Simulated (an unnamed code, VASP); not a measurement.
## Two plane-wave programs on NaI

```
Na I
1.0
     0.00000    3.26453    3.26453
     3.26453    0.00000    3.26453
     3.26453    3.26453    0.00000
Na I
1 1
Direct
  0.00000 0.00000 0.00000
  0.50000 0.50000 0.50000
```

Alike in both runs: task single point; functional PBE; k mesh 6 × 6 × 6; occupations gaussian, width 0.02 eV; no spin polarisation.

```csv
,VASP,unnamed code
version,VASP 6.6.1,unnamed code
potentials or method,"VASP PAW PBE potentials, release 64 (Na_pv, I)","scalar-relativistic, plane waves, PAW"
plane-wave cutoff (eV),520,420
valence electrons in the cell,14,26
```

The unnamed code gave:

```
gap on the k mesh at the Fermi level (eV) : 3.58
least direct gap on the mesh (eV)         : 3.58
pressure (GPa)                            : 0.0
```

Which values does VASP return?

gap on the k mesh at the Fermi level (eV): 3.57; least direct gap on the mesh (eV): 3.57; pressure (GPa): 0.0.

VASP's potentials hold 14 valence electrons a cell and the unnamed code's 26, so a difference there can come from the potentials and not from the codes.

Neither program's run includes spin-orbit coupling.

Cost of the runs:

|  | VASP | unnamed code |
| --- | --- | --- |
| wall time | not given | 13 s |
| run on | 1 core | 1 thread |
| processor | AMD EPYC 9R45 (Zen 5) | Intel Xeon at 2.7 GHz |
| launch command | `mpirun -np 1 vasp_std > vasp.out` | `dft run input.yaml --threads 1 --pin off --max-ram 2560MiB --backend cpu --events-out ev --progress --plain --runs-dir out` |

Each time is that of a single run on a shared host, so it is rough. A run may also have computed things that aren't shown. The unnamed code was a development build. These times show the scale of the cost.
